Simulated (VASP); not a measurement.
# FeC2S2N2 (C2/m) in VASP: settings compared

The runs below take FeC2S2N2 through electric field gradients, with PBE, PBE+U.

All numbers are computed with VASP 6.6.1; they aren't measurements. Logs are shortened: lines on timing, memory, paths and dates and some standing lists are left out, and cuts for length are marked.

**1. The cell of the first run**

It takes space group C2/m (No. 12, monoclinic). The conventional cell has a = 10.630 Å, b = 3.742 Å, c = 6.168 Å, α = 90.00°, β = 105.04°, γ = 90.00°. Fe (site symmetry 2/m) has 2 N at 2.06 Å and 4 S at 2.57 Å within 2.7 Å. C (site symmetry m) has 1 N at 1.18 Å within 1.6 Å. S (site symmetry m) has 1 C at 1.67 Å within 2.2 Å. N (site symmetry m) has 1 C at 1.18 Å within 1.6 Å.

**2. Electric field gradients, PBE, collinear spin, ferromagnetic start**

Input file INCAR:

```
SYSTEM = FeC2S2N2
PREC = Accurate
ENCUT = 520
EDIFF = 1E-8
ISMEAR = -1
SIGMA = 0.05
LREAL = .False.
LASPH = .True.
NELM = 150
ALGO = Normal
ISIF = 2
LWAVE = .False.
LCHARG = .False.
ISPIN = 2
MAGMOM = 4 0 0 0 0 0 0
LORBIT = 11
LMAXMIX = 4
GGA = PE
LEFG = .True.
NBANDS = 32
KPAR = 4
```

Input file KPOINTS:

```
regular mesh
0
Gamma
  9 9 6
  0 0 0
```

Input file POSCAR:

```
FeC2S2N2
1.0
    5.3150000000     -1.8710000000      0.0000000000
    5.3150000000      1.8710000000      0.0000000000
   -1.6003500000      0.0000000000      5.9567700000
Fe C S N
1 2 2 2
Direct
    0.0000000000      0.0000000000      0.0000000000
    0.7586100000      0.7586100000      0.2220000000
    0.2413900000      0.2413900000      0.7780000000
    0.6103000000      0.6103000000      0.2668000000
    0.3897000000      0.3897000000      0.7332000000
    0.8596300000      0.8596300000      0.1765800000
    0.1403700000      0.1403700000      0.8234200000
```

Potentials or basis: VASP PAW PBE potentials, release 64 (Fe, C, S, N).

The run is started by

```
> cat potpaw_PBE.64/Fe/POTCAR potpaw_PBE.64/C/POTCAR potpaw_PBE.64/S/POTCAR potpaw_PBE.64/N/POTCAR > POTCAR
> mpirun -np 4 vasp_std > vasp.out
```

OUTCAR:

```text
SYSTEM = FeC2S2N2
   PREC = Accurate
   ENCUT = 520
   EDIFF = 1E-8
   ISMEAR = -1
   LREAL = .False.
   LASPH = .True.
   NELM = 150
   ISIF = 2
   ISPIN = 2
   LORBIT = 11
   GGA = PE

 ion  position               nearest neighbor table
   1  0.000  0.000  0.000-   6 2.06   7 2.06   4 2.57   4 2.57   5 2.57   5 2.57
   2  0.759  0.759  0.222-   6 1.18   4 1.67
   3  0.241  0.241  0.778-   7 1.18   5 1.67
   4  0.610  0.610  0.267-   2 1.67   1 2.57   1 2.57
   5  0.390  0.390  0.733-   3 1.67   1 2.57   1 2.57
   6  0.860  0.860  0.177-   2 1.18   1 2.06
   7  0.140  0.140  0.823-   3 1.18   1 2.06

  LATTYP: Found a base centered monoclinic cell.
 ALAT       =    10.6300000000
 B/A-ratio  =     0.3520225776
 C/A-ratio  =     0.5802446286
 COS(beta)  =    -0.2594600998

  Lattice vectors:

 A1 = (   5.3150000000,  -1.8710000000,   0.0000000000)
 A2 = (   5.3150000000,   1.8710000000,   0.0000000000)
 A3 = (  -1.6003500000,   0.0000000000,   5.9567700000)

Analysis of symmetry for initial positions (statically):
=====================================================================
 Subroutine PRICEL returns:
 Original cell was already a primitive cell.

 Routine SETGRP: Setting up the symmetry group for a
 base centered monoclinic supercell.

 Subroutine GETGRP returns: Found  4 space group operations
 (whereof  4 operations were pure point group operations)
 out of a pool of  4 trial point group operations.

The static configuration has the point symmetry C_2h.

Analysis of symmetry for dynamics (positions and initial velocities):
=====================================================================
 Subroutine PRICEL returns:
 Original cell was already a primitive cell.

 Routine SETGRP: Setting up the symmetry group for a
 base centered monoclinic supercell.

 Subroutine GETGRP returns: Found  4 space group operations
 (whereof  4 operations were pure point group operations)
 out of a pool of  4 trial point group operations.

The dynamic configuration has the point symmetry C_2h.

Analysis of structural, dynamic, and magnetic symmetry:
=====================================================================
 Subroutine PRICEL returns:
 Original cell was already a primitive cell.

 Routine SETGRP: Setting up the symmetry group for a
 base centered monoclinic supercell.

 Subroutine GETGRP returns: Found  4 space group operations
 (whereof  4 operations were pure point group operations)
 out of a pool of  4 trial point group operations.

The overall configuration has the point symmetry C_2h.

 Subroutine INISYM returns: Found  4 space group operations
 (whereof  4 operations are pure point group operations),
 and found     1 'primitive' translations

----------------------------------------------------------------------------------------

                                     Primitive cell

  volume of cell :     118.4726

  direct lattice vectors                    reciprocal lattice vectors
     5.315000000 -1.871000000  0.000000000     0.094073377 -0.267236772  0.025273819
     5.315000000  1.871000000  0.000000000     0.094073377  0.267236772  0.025273819
    -1.600350000  0.000000000  5.956770000     0.000000000  0.000000000  0.167876215

  length of vectors
     5.634701944  5.634701944  6.168000402     0.284436387  0.284436387  0.167876215

  position of ions in fractional coordinates (direct lattice)
     0.000000000  0.000000000  0.000000000
     0.758610000  0.758610000  0.222000000
     0.241390000  0.241390000  0.778000000
     0.610300000  0.610300000  0.266800000
     0.389700000  0.389700000  0.733200000
     0.859630000  0.859630000  0.176580000
     0.140370000  0.140370000  0.823420000

  ion indices of the primitive-cell ions
   primitive index   ion index
                 1           1
[... 108 lines left out ...]
   LRPA    =     F    only Hartree local field effects (RPA)
 spin polarized calculation
  energy-cutoff  :      520.00
  volume of cell :      118.47
 maximum number of plane-waves:      3215
 NGX is ok and might be reduce to    42

 number of electron      38.0000001 magnetization       3.9999862

 Free energy of the ion-electron system (eV)
  ---------------------------------------------------
  ext. energy  EPLUGINS =         0.00000000
  ---------------------------------------------------
  free energy    TOTEN  =       -50.04545362 eV

  energy without entropy =      -50.02239779  energy(sigma->0) =      -50.03392571

 E-fermi :   2.1914     XC(G=0):  -8.8029

 val. band max:        2.1831430358   @ k =  -0.4444   0.3333   0.1667
 cond. band min:       2.1932298402   @ k =  -0.2222   0.1111   0.3333
 fundamental gap:      0.0100868044
 Fermi energy:         2.1913933554

 spin component 1

 k-point     1 :       0.0000    0.0000    0.0000
  band No.  band energies     occupation
      1     -16.5970      1.00000
      2     -16.2229      1.00000
      3     -12.6686      1.00000
      4     -12.5235      1.00000
      5      -6.7081      1.00000
      6      -6.0182      1.00000
[... 805 lines left out ...]
     30       9.4834      0.00000
     31      10.2391      0.00000

 [... further k-points ...]

 spin component 2

 k-point     1 :       0.0000    0.0000    0.0000
  band No.  band energies     occupation
      1     -16.5112      1.00000
      2     -16.1385      1.00000
      3     -12.5291      1.00000
      4     -12.3948      1.00000
      5      -6.5213      1.00000
      6      -5.9170      1.00000
[... 805 lines left out ...]
     30       9.8608      0.00000
     31      10.4648      0.00000

 [... further k-points ...]

 [bands above 31 left out]

------------------------ aborting loop because EDIFF is reached ----------------------------------------

  FORCE on cell =-STRESS in cart. coord.  units (eV):
  Direction    XX          YY          ZZ          XY          YZ          ZX
  --------------------------------------------------------------------------------------
  -------------------------------------------------------------------------------------
  Total       -3.0293109      0.3279335      0.5280596      0.0000000      0.0000000      1.3914208
  in kB      -40.9672243      4.4348460      7.1412735      0.0000000      0.0000000     18.8170351
  external PRESSURE =      -9.7970349 kB  Pullay stress =       0.0000000 kB

 VOLUME and BASIS-vectors are now :
 -----------------------------------------------------------------------------
  energy-cutoff  :      520.00
  volume of cell :      118.47
      direct lattice vectors                 reciprocal lattice vectors
     5.315000000 -1.871000000  0.000000000     0.094073377 -0.267236772  0.025273819
     5.315000000  1.871000000  0.000000000     0.094073377  0.267236772  0.025273819
    -1.600350000  0.000000000  5.956770000     0.000000000  0.000000000  0.167876215

 POSITION                                       TOTAL-FORCE (eV/Angst)
 -----------------------------------------------------------------------------------
      0.00000      0.00000      0.00000        -0.000000      0.000000     -0.000000
      7.70875      0.00000      1.32240        -0.843985      0.000000     -0.053912
      1.32090      0.00000      4.63437         0.843985      0.000000      0.053912
      6.06052      0.00000      1.58927         0.883834      0.000000     -0.027763
      2.96913      0.00000      4.36750        -0.883834      0.000000      0.027763
      8.85528      0.00000      1.05185         0.416816      0.000000     -0.187503
      0.17437      0.00000      4.90492        -0.416816      0.000000      0.187503
 -----------------------------------------------------------------------------------
    total drift:                               -0.000000     -0.000000     -0.000000

  FREE ENERGIE OF THE ION-ELECTRON SYSTEM (eV)
  ---------------------------------------------------
  free  energy   TOTEN  =       -50.0454536228 eV

  energy  without entropy=      -50.0223977905  energy(sigma->0) =      -50.03392571

 Electric field gradients (V/A^2)
---------------------------------------------------------------------
 ion       V_xx      V_yy      V_zz      V_xy      V_xz      V_yz
---------------------------------------------------------------------
   1     -20.372   -19.749    40.121    -0.000    63.286    -0.000
   2     -36.883    18.092    18.791     0.000    15.545     0.000
   3     -36.883    18.092    18.791    -0.000    15.545    -0.000
   4     205.817   -90.746  -115.071    -0.000   -14.190     0.000
   5     205.817   -90.746  -115.071    -0.000   -14.190    -0.000
   6     -42.131    23.604    18.527     0.000     7.434     0.000
   7     -42.131    23.604    18.527     0.000     7.434     0.000
---------------------------------------------------------------------

 Electric field gradients after diagonalization (V/A^2)
 (convention: |V_zz| > |V_xx| > |V_yy|)
----------------------------------------------------------------------
 ion       V_xx      V_yy      V_zz     asymmetry (V_yy - V_xx)/ V_zz
----------------------------------------------------------------------
   1     -60.268   -19.749    80.017       0.506
   2      22.837    18.092   -40.929       0.116
   3      22.837    18.092   -40.929       0.116
   4    -115.698   -90.746   206.443       0.121
   5    -115.698   -90.746   206.443       0.121
   6      23.604    19.425   -43.029       0.097
   7      23.604    19.425   -43.029       0.097
----------------------------------------------------------------------

           NMR quadrupolar parameters

 Cq : quadrupolar parameter    Cq=e*Q*V_zz/h
 eta: asymmetry parameters     (V_yy - V_xx)/ V_zz
 Q  : nuclear electric quadrupole moment in mb (millibarn)
----------------------------------------------------------------------
 ion       Cq(MHz)       eta       Q (mb)
----------------------------------------------------------------------
   1       0.193       0.506       1.000
   2      -0.099       0.116       1.000
   3      -0.099       0.116       1.000
   4       0.499       0.121       1.000
   5       0.499       0.121       1.000
   6      -0.104       0.097       1.000
   7      -0.104       0.097       1.000
----------------------------------------------------------------------

 total charge

# of ion       s       p       d       tot
------------------------------------------
    1        0.306   0.367   6.035   6.708
    2        0.915   1.718   0.000   2.632
    3        0.915   1.718   0.000   2.632
    4        1.348   2.373   0.000   3.721
    5        1.348   2.373   0.000   3.721
    6        1.292   2.576   0.000   3.868
    7        1.292   2.576   0.000   3.868
--------------------------------------------------
tot          7.416  13.700   6.035  27.151

 magnetization (x)

# of ion       s       p       d       tot
------------------------------------------
    1        0.020   0.018   3.398   3.436
    2        0.002   0.001   0.000   0.004
    3        0.002   0.001   0.000   0.004
    4        0.010   0.094   0.000   0.104
    5        0.010   0.094   0.000   0.104
    6        0.011   0.051   0.000   0.062
    7        0.011   0.051   0.000   0.062
--------------------------------------------------
tot          0.068   0.309   3.398   3.774
```

Run time: 7.7 min. Hardware: 4 MPI ranks of Intel Xeon 6975P-C (Granite Rapids), shared host; peak memory 0.94 GiB.

Results:

```
Free energy                                           : -50.0455 eV
Pressure                                              : -1.0 GPa
Largest force                                         : 0.884 eV/Å
Band gap on the k mesh                                : zero (filled and empty bands overlap)
Net moment                                            : 4.00 μB per cell
Site moments                                          : Fe +3.44; C +0.00; S +0.10; N +0.06 μB
Largest electric field gradient by atom               : Fe +80.0; C -40.9; S +206.4; N -43.0 V/Å²
Valence electrons inside the program's atomic spheres : Fe 6.71; C 2.63; S 3.72; N 3.87
```

Forces in eV/Å, atoms in the order of the input:
```
Fe   0.000  0.000  0.000
C   -0.844  0.000 -0.054
C    0.844  0.000  0.054
S    0.884  0.000 -0.028
S   -0.884  0.000  0.028
N    0.417  0.000 -0.188
N   -0.417  0.000  0.188
```

Electric field gradients, principal values (V/Å²):
```tsv
atom	least	middle	greatest (by size)
1 Fe	-19.749	-60.268	80.017
2 C	18.092	22.837	-40.929
3 C	18.092	22.837	-40.929
4 S	-90.746	-115.698	206.443
5 S	-90.746	-115.698	206.443
6 N	19.425	23.604	-43.029
7 N	19.425	23.604	-43.029
```

Caveat: without QUAD_EFG the Cq values of the log hold for a quadrupole moment of 1 mb, not for the nuclei; a cell with one magnetic atom can't hold antiferromagnetic order, which such compounds often take.

(Part 1 of 2 ends here.)
